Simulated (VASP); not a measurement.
# La16HO24 (a cell with a defect) in VASP: single point with PBE

Aim: the single point of La16HO24 (a cell with a defect) with PBE.

All numbers are computed with VASP 6.6.1; they aren't measurements. Logs are shortened: lines on timing, memory, paths and dates and some standing lists are left out, and cuts for length are marked.

## 1. The cell of the first run

The cell holds a defect, 41 atoms: a = 7.881 Å, b = 7.881 Å, c = 12.376 Å, α = 90.00°, β = 90.00°, γ = 120.00°.

## 2. Single point, PBE, collinear spin

Input file INCAR:

```
  ALGO = Normal
  EDIFF = 1E-6
  ENCUT = 520
  GGA = PE
  GGA_COMPAT = False
  ISIF = 2
  ISMEAR = -1
  ISPIN = 2
  ISYM = -1
  LASPH = True
  LCHARG = True
  LELF = True
  LMAXMIX = 6
  LORBIT = 11
  LREAL = Auto
  LVHAR = True
  LWAVE = False
  MAGMOM = 0 0 0 0 0.01 0 0 0 0.01 0 0 0 0.03 0.07 0 0.02 0 0 0 0 0 0 0.01 0 0 0 0 0 0.01 0 0.01 0 0 0 0.02 0.13 0 0 0 0 0.06
  NBANDS = 190
  NELM = 200
  NUPDOWN = 1.0
  PREC = Accurate
  SIGMA = 0.01
```

Input file KPOINTS:

```
explicit points
1
Reciprocal
  0.25000000   0.25000000   0.25000000 1
```

Input file POSCAR:

```
La16HO24
1.0
    7.8811453700     -0.0000000600      0.0000000000
   -3.9405726400      6.8252721300      0.0000000000
    0.0000000000      0.0000000000     12.3757188400
La O H
16 24 1
Direct
    0.3355123687      0.1647115307      0.3750736470
    0.1658535034      0.3343594170      0.1192543253
    0.3359689316      0.1640281880      0.8791775363
    0.1735463105      0.3265159202      0.6210349556
    0.3160046109      0.6560224902      0.3741457009
    0.1695977689      0.8314212096      0.1180177910
    0.3373223872      0.6634997014      0.8688039167
    0.1727969623      0.8452065940      0.6214931916
    0.8438346372      0.1839386074      0.3739368242
    0.6685759209      0.3308285731      0.1180073674
    0.8367763146      0.1627359362      0.8687485664
    0.6547679623      0.3270723858      0.6214420430
    0.8432346866      0.6573831732      0.3702571995
    0.6693724193      0.8309072418      0.1041754436
    0.8360797561      0.6640022499      0.8691414324
    0.6679728514      0.8320263181      0.6143887154
    0.3359261010      0.1640886984      0.1663453272
    0.1661863447      0.3337450825      0.3167018458
   -0.0016864126     -0.0009686061     -0.0052236158
    0.3354001645      0.1645698514      0.6890295514
    0.1664547526      0.3337505035      0.8207332545
    0.0447856393      0.0193444305      0.5046484233
    0.3465437755      0.6693519224      0.1777242218
    0.1660428931      0.8302496812      0.3152001957
    0.0059520788      0.4949187279      0.0027005300
    0.3385321508      0.6654835051      0.6673984846
    0.1667252818      0.8298291851      0.8233160539
   -0.0000689461      0.5000650428      0.4788731125
    0.8307587625      0.1539863949      0.1774338952
    0.6699752647      0.3343667471      0.3151782980
    0.5036341382     -0.0043161605     -0.0043271022
    0.8345522721      0.1614422149      0.6674853483
    0.6702997641      0.3333522821      0.8234375014
    0.4779400550      0.0222792624      0.5047141165
    0.8365455202      0.6636674647      0.1715786394
    0.6645530622      0.8352286812      0.4041496146
    0.5014003347      0.5018110582     -0.0050513429
    0.8349989140      0.6649109316      0.6701794140
    0.6681930508      0.8319343071      0.8173326439
    0.4802381826      0.4549957818      0.5047594472
   -0.3255593792     -0.1730895116      0.3101377019
```

Potentials or basis: VASP PAW PBE potentials, release 64 (La, O, H).

Started as:

```console
cat potpaw_PBE.64/La/POTCAR potpaw_PBE.64/O/POTCAR potpaw_PBE.64/H/POTCAR > POTCAR
mpirun -np 1 vasp_std > vasp.out
```

OUTCAR:

```text
EDIFF = 1E-6
   ENCUT = 520
   GGA = PE
   ISIF = 2
   ISMEAR = -1
   ISPIN = 2
   ISYM = -1
   LASPH = True
   LORBIT = 11
   LREAL = Auto
   NELM = 200
   NUPDOWN = 1.0
   PREC = Accurate

 ion  position               nearest neighbor table
   1  0.336  0.165  0.375-  24 2.40  30 2.40  18 2.42  34 2.52  40 2.55  22 2.55  17 2.58
   2  0.166  0.334  0.119-  17 2.39  29 2.40  23 2.40  18 2.44  25 2.62  19 2.76  37 2.76
   3  0.336  0.164  0.879-  20 2.35  27 2.38  33 2.38  21 2.43  31 2.71  19 2.71  37 2.71
   4  0.174  0.327  0.621-  20 2.36  26 2.38  32 2.38  21 2.47  40 2.55  22 2.55
   5  0.316  0.656  0.374-  18 2.31  24 2.33  36 2.41  23 2.44  28 2.52
   6  0.170  0.831  0.118-  17 2.35  35 2.37  23 2.43  24 2.44  25 2.70  31 2.74  19 2.77
   7  0.337  0.663  0.869-  21 2.33  39 2.35  27 2.37  26 2.49  37 2.72  31 2.76  25 2.80
   8  0.173  0.845  0.621-  20 2.33  38 2.38  26 2.43  27 2.50  22 2.53  34 2.54
   9  0.844  0.184  0.374-  18 2.31  30 2.33  36 2.41  29 2.44  28 2.52
  10  0.669  0.331  0.118-  17 2.35  35 2.37  29 2.43  30 2.44  25 2.71  31 2.74  37 2.77
  11  0.837  0.163  0.869-  21 2.33  39 2.35  33 2.37  32 2.49  19 2.71  31 2.76  25 2.81
  12  0.655  0.327  0.621-  20 2.33  38 2.39  32 2.43  33 2.50  40 2.53  34 2.54
  13  0.843  0.657  0.370-  24 2.31  30 2.31  35 2.46  36 2.47  28 2.53
  14  0.669  0.831  0.104-  23 2.38  29 2.38  35 2.43  37 2.62  19 2.62  31 2.63
  15  0.836  0.664  0.869-  33 2.33  27 2.33  39 2.38  38 2.46  37 2.76  19 2.77
  16  0.668  0.832  0.614-  26 2.34  32 2.34  38 2.38  39 2.51  36 2.60
  17  0.336  0.164  0.166-  10 2.35   6 2.35   2 2.39   1 2.58
  18  0.166  0.334  0.317-   9 2.31   5 2.31   1 2.42   2 2.44
  19  0.998  0.999  0.995-  14 2.62   3 2.71  11 2.71   2 2.76  15 2.77   6 2.77
  20  0.335  0.165  0.689-   8 2.33  12 2.33   3 2.35   4 2.36
  21  0.166  0.334  0.821-  11 2.33   7 2.33   3 2.43   4 2.47
  22  0.045  0.019  0.505-   8 2.53   4 2.55   1 2.55
  23  0.347  0.669  0.178-  14 2.38   2 2.40   6 2.43   5 2.44
  24  0.166  0.830  0.315-  13 2.31   5 2.33   1 2.40   6 2.44
  25  0.006  0.495  0.003-   2 2.62   6 2.70  10 2.71   7 2.80  11 2.81
  26  0.339  0.665  0.667-  16 2.34   4 2.38   8 2.43   7 2.49
  27  0.167  0.830  0.823-  15 2.33   7 2.37   3 2.38   8 2.50
  28  1.000  0.500  0.479-   5 2.52   9 2.52  13 2.53
  29  0.831  0.154  0.177-  14 2.38   2 2.40  10 2.43   9 2.44
  30  0.670  0.334  0.315-  13 2.31   9 2.33   1 2.40  10 2.44
  31  0.504  0.996  0.996-  14 2.63   3 2.71   6 2.74  10 2.74   7 2.76  11 2.76
  32  0.835  0.161  0.667-  16 2.34   4 2.38  12 2.43  11 2.49
  33  0.670  0.333  0.823-  15 2.33  11 2.37   3 2.38  12 2.50
  34  0.478  0.022  0.505-   1 2.52  12 2.54   8 2.54
  35  0.837  0.664  0.172-  10 2.37   6 2.37  14 2.43  13 2.46
  36  0.665  0.835  0.404-  41 1.17   5 2.41   9 2.41  13 2.47  16 2.60
  37  0.501  0.502  0.995-  14 2.62   3 2.71   7 2.72   2 2.76  15 2.76  10 2.77
  38  0.835  0.665  0.670-  16 2.38   8 2.38  12 2.39  15 2.46
  39  0.668  0.832  0.817-  11 2.35   7 2.35  15 2.38  16 2.51
  40  0.480  0.455  0.505-  12 2.53   4 2.55   1 2.55
  41  0.674  0.827  0.310-  36 1.17

IMPORTANT INFORMATION: All symmetrisations will be switched off!
NOSYMM: (Re-)initialisation of all symmetry stuff for point group C_1.

----------------------------------------------------------------------------------------

                                     Primitive cell

  volume of cell :     665.7018

  direct lattice vectors                    reciprocal lattice vectors
     7.881145370 -0.000000060  0.000000000     0.126885111  0.073257152  0.000000000
    -3.940572640  6.825272130  0.000000000     0.000000001  0.146514305  0.000000000
     0.000000000  0.000000000 12.375718840     0.000000000  0.000000000  0.080803387

  length of vectors
     7.881145370  7.881145372 12.375718840     0.146514305  0.146514305  0.080803387

  position of ions in fractional coordinates (direct lattice)
     0.335512369  0.164711531  0.375073647
     0.165853503  0.334359417  0.119254325
     0.335968932  0.164028188  0.879177536
     0.173546311  0.326515920  0.621034956
     0.316004611  0.656022490  0.374145701
     0.169597769  0.831421210  0.118017791
[... 33 lines left out ...]
     0.480238183  0.454995782  0.504759447
     0.674440621  0.826910488  0.310137702

  ion indices of the primitive-cell ions
   primitive index   ion index
                 1           1
                 2           2
                 3           3
                 4           4
                 5           5
                 6           6
[... 33 lines left out ...]
                40          40
                41          41

----------------------------------------------------------------------------------------

 KPOINTS: explicit points

Read explicit list of k-points.

 Found      1 k-points:

 Following reciprocal coordinates:
            Coordinates               Weight
  0.250000  0.250000  0.250000      1.000000
   k-points           NKPTS =      1   k-points in BZ     NKDIM =      1   number of bands    NBANDS=    190
   number of dos      NEDOS =    301   number of ions     NIONS =     41
   total plane-waves  NPLWV = 345600
   dimension x,y,z NGX =    60 NGY =   60 NGZ =   96
   dimension x,y,z NGXF=   120 NGYF=  120 NGZF=  192
   ions per type =              16  24   1
   NGX,Y,Z   is equivalent  to a cutoff of  12.66, 12.66, 12.90 a.u.
   NGXF,Y,Z  is equivalent  to a cutoff of  25.31, 25.31, 25.79 a.u.
 SYSTEM =  unknown system
   PREC   = accura    normal or accurate (medium, high low for compatibility)
   ISTART =      0    job   : 0-new  1-cont  2-samecut
   ICHARG =      2    charge: 1-file 2-atom 10-const
   ISPIN  =      2    spin polarized calculation?
   LNONCOLLINEAR =      F non collinear calculations
   LSORBIT =      F    spin-orbit coupling
   LASPH  =      T    aspherical Exc in radial PAW
   ENCUT  =  520.0 eV  38.22 Ry    6.18 a.u.  14.65 14.65 23.01*2*pi/ulx,y,z
   NELM   =    200;   NELMIN=  2; NELMDL= -5     # of ELM steps
   EDIFF  = 0.1E-05   stopping-criterion for ELM
   LREAL  =      T    real-space projection
   EDIFFG = 0.1E-04   stopping-criterion for IOM
   NSW    =      0    number of steps for IOM
   IBRION =     -1    ionic relax: 0-MD 1-quasi-New 2-CG
   NFREE  =      0    steps in history (QN), initial steepest desc. (CG)
   ISIF   =      2    stress and relaxation
   ISYM   =     -1    0-nonsym 1-usesym 2-fastsym
   POTIM  = 0.5000    time-step for ionic-motion
   TEBEG  =    0.0;   TEEND  =   0.0 temperature during run
   PSTRESS=    0.0 pullay stress
   NELECT =     321.0000    total number of electrons
   NUPDOWN=       1.0000    fix difference up-down
   EMIN   =  10.00;   EMAX   =-10.00  energy-range for DOS
   EFERMI =   0.00;   METHOD = LEGACY
   ISMEAR =    -1;   SIGMA  =   0.01  broadening in eV -4-tet -1-fermi 0-gaus
   EFERMI_NEDOS =   21; number of points for ismear=-14 and -15
   IALGO  =     38    algorithm
   IMIX   =      4    mixing-type and parameters
     AMIX     =   0.40;   BMIX     =  1.00
     AMIX_MAG =   1.60;   BMIX_MAG =  1.00
  volume/ion in A,a.u.               =      16.24       109.57
  Fermi-wavevector in a.u.,A,eV,Ry     =   1.283758  2.425951 22.422882  1.648035
  Thomas-Fermi vector in A             =   2.415992
   LORBIT       =     11    0 simple, 1 ext, 2 COOP (PROOUT), +10 PAW based schemes
   GGA     = PE    functional components
   LHFCALC =     F    Hartree Fock is set to
   AEXX    =    0.0000 exact exchange contribution
   IVDW    =     0    specifies the selected vdW correction
   LEPSILON=     F    determine dielectric tensor
   LRPA    =     F    only Hartree local field effects (RPA)
 spin polarized calculation
  energy-cutoff  :      520.00
  volume of cell :      665.70
 maximum number of plane-waves:     17910
 NGX is ok and might be reduce to    60

 number of electron     321.0000030 magnetization       1.0000330

 Free energy of the ion-electron system (eV)
  ---------------------------------------------------
  ext. energy  EPLUGINS =         0.00000000
  ---------------------------------------------------
  free energy    TOTEN  =      -335.64065958 eV

  energy without entropy =     -335.64065958  energy(sigma->0) =     -335.64065958

 E-fermi :   6.0502     XC(G=0): -10.4035

 val. band max:        8.5924348367   @ k =   0.2500   0.2500   0.2500
 cond. band min:       9.5399598360   @ k =   0.2500   0.2500   0.2500
 fundamental gap:      0.9475249993
 Fermi energy:         8.8763988205

 spin component 1

 k-point     1 :       0.2500    0.2500    0.2500
  band No.  band energies     occupation
      1     -24.0730      1.00000
      2     -24.0111      1.00000
      3     -23.9653      1.00000
      4     -23.8976      1.00000
      5     -23.8576      1.00000
      6     -23.8405      1.00000
[... 164 lines left out ...]
    171      10.4285      0.00000
    172      10.4523      0.00000
 Fermi energy:         6.0502005233

 spin component 2

 k-point     1 :       0.2500    0.2500    0.2500
  band No.  band energies     occupation
      1     -24.0670      1.00000
      2     -24.0063      1.00000
      3     -23.9544      1.00000
      4     -23.8939      1.00000
      5     -23.8539      1.00000
      6     -23.8379      1.00000
[... 164 lines left out ...]
    171      10.4404      0.00000
    172      10.4648      0.00000
 [bands above 172 left out]

------------------------ aborting loop because EDIFF is reached ----------------------------------------

  FORCE on cell =-STRESS in cart. coord.  units (eV):
  Direction    XX          YY          ZZ          XY          YZ          ZX
  --------------------------------------------------------------------------------------
  -------------------------------------------------------------------------------------
  Total        5.5945563      6.9271031      4.7270200      1.1709544     -0.0624569      0.0131204
  in kB       13.4646940     16.6717999     11.3767516      2.8181936     -0.1503180      0.0315774
  external PRESSURE =      13.8377485 kB  Pullay stress =       0.0000000 kB

 VOLUME and BASIS-vectors are now :
 -----------------------------------------------------------------------------
  energy-cutoff  :      520.00
  volume of cell :      665.70
      direct lattice vectors                 reciprocal lattice vectors
     7.881145370 -0.000000060  0.000000000     0.126885111  0.073257152  0.000000000
    -3.940572640  6.825272130  0.000000000     0.000000001  0.146514305  0.000000000
     0.000000000  0.000000000 12.375718840     0.000000000  0.000000000  0.080803387

 POSITION                                       TOTAL-FORCE (eV/Angst)
 -----------------------------------------------------------------------------------
      1.99516      1.12420      4.64181        -0.000545     -0.001317     -0.006267
     -0.01045      2.28209      1.47586        -0.000829     -0.002033      0.015379
      2.00145      1.11954     10.88045         0.001206      0.000775     -0.018770
      0.08108      2.22856      7.68575         0.002618     -0.001933      0.011635
     -0.09463      4.47753      4.63032         0.005220      0.001477     -0.009628
     -1.93965      5.67468      1.46055        -0.003678      0.000613      0.017980
[... 33 lines left out ...]
      1.99188      3.10547      6.24676         0.003065     -0.002202      0.000442
      2.05686      5.64389      3.83818         0.004513     -0.005068     -0.105750
 -----------------------------------------------------------------------------------
    total drift:                                0.006583      0.000076     -0.003961

  FREE ENERGIE OF THE ION-ELECTRON SYSTEM (eV)
  ---------------------------------------------------
  free  energy   TOTEN  =      -335.6406595784 eV

  energy  without entropy=     -335.6406595784  energy(sigma->0) =     -335.64065958

 total charge

# of ion       s       p       d       f       tot
--------------------------------------------------
    1        2.019   5.709   0.627   0.239   8.594
    2        2.018   5.695   0.625   0.233   8.571
    3        2.020   5.694   0.644   0.242   8.600
    4        2.019   5.698   0.654   0.247   8.617
    5        2.020   5.691   0.673   0.251   8.635
    6        2.018   5.693   0.637   0.238   8.586
[... 33 lines left out ...]
   40        1.561   3.387   0.000   0.000   4.947
   41        0.500   0.063   0.000   0.000   0.563
--------------------------------------------------
tot         70.406 173.577  10.419   3.883 258.285

 magnetization (x)

# of ion       s       p       d       f       tot
--------------------------------------------------
    1        0.000   0.000   0.001   0.000   0.001
    2       -0.000   0.000   0.002   0.001   0.003
    3        0.000   0.000   0.002   0.001   0.002
    4        0.000   0.000   0.000   0.000   0.000
    5        0.000   0.001   0.001   0.009   0.010
    6        0.000   0.000   0.002   0.002   0.005
[... 33 lines left out ...]
   40        0.000   0.001   0.000   0.000   0.001
   41        0.052   0.017   0.000   0.000   0.069
--------------------------------------------------
tot          0.083   0.227   0.146   0.081   0.537
```

Wall time 26 min (1 thread of Intel Xeon Platinum 8488C (Sapphire Rapids), shared host); peak memory 1.1 GiB.

What came out:

```yaml
Free_energy: -335.6407 eV
Pressure: 1.4 GPa
Largest_force: 0.106 eV/Å
Net_moment: 1.00 μB per cell
Site_moments: La +0.00, +0.01, +0.04, +0.13, +0.03 (each value once); O +0.00, -0.00, +0.01, +0.18 (each value once); H +0.07 μB
Valence_electrons_inside_the_program's_atomic_spheres: La 8.59, 8.57, 8.60, 8.62, 8.63, 8.61, 8.64 (each value once); O 5.02, 5.04, 4.94, 5.05, 5.03, 4.95, 5.01, 4.93, 5.07 (each value once); H 0.56
```

Forces on the atoms (eV/Å):
```
La  -0.001 -0.001 -0.006
La  -0.001 -0.002  0.015
La   0.001  0.001 -0.019
La   0.003 -0.002  0.012
La   0.005  0.001 -0.010
La  -0.004  0.001  0.018
La   0.002 -0.002 -0.017
La  -0.002  0.004  0.009
La  -0.001  0.000 -0.007
La  -0.001  0.000  0.016
La   0.002  0.000 -0.015
La  -0.006 -0.001  0.013
La   0.000 -0.003 -0.003
La   0.000  0.003  0.012
La   0.001 -0.002 -0.015
La  -0.002  0.000  0.000
O    0.004 -0.001 -0.003
O   -0.002  0.003  0.005
O    0.001  0.001  0.001
O    0.003  0.000  0.001
O   -0.004  0.004  0.005
O    0.008  0.003  0.002
O   -0.003 -0.002 -0.008
O    0.001 -0.002  0.002
O   -0.001  0.004 -0.001
O    0.002  0.000 -0.004
O    0.003 -0.007  0.006
O   -0.003  0.000 -0.003
O    0.002  0.004 -0.004
O    0.000  0.001  0.002
O   -0.001 -0.001  0.002
O    0.000 -0.001 -0.006
O    0.006  0.001  0.005
O   -0.002  0.001 -0.002
O   -0.002  0.003 -0.005
O   -0.007  0.000  0.102
O   -0.002  0.000  0.000
O   -0.001  0.000 -0.001
O   -0.005  0.002  0.008
O    0.003 -0.002  0.000
H    0.005 -0.005 -0.106
```

Caveat: spin-orbit coupling is left out, which moves the levels of the heavy elements; the total moment is fixed, so each spin has its own Fermi level and the state may be an excited one.
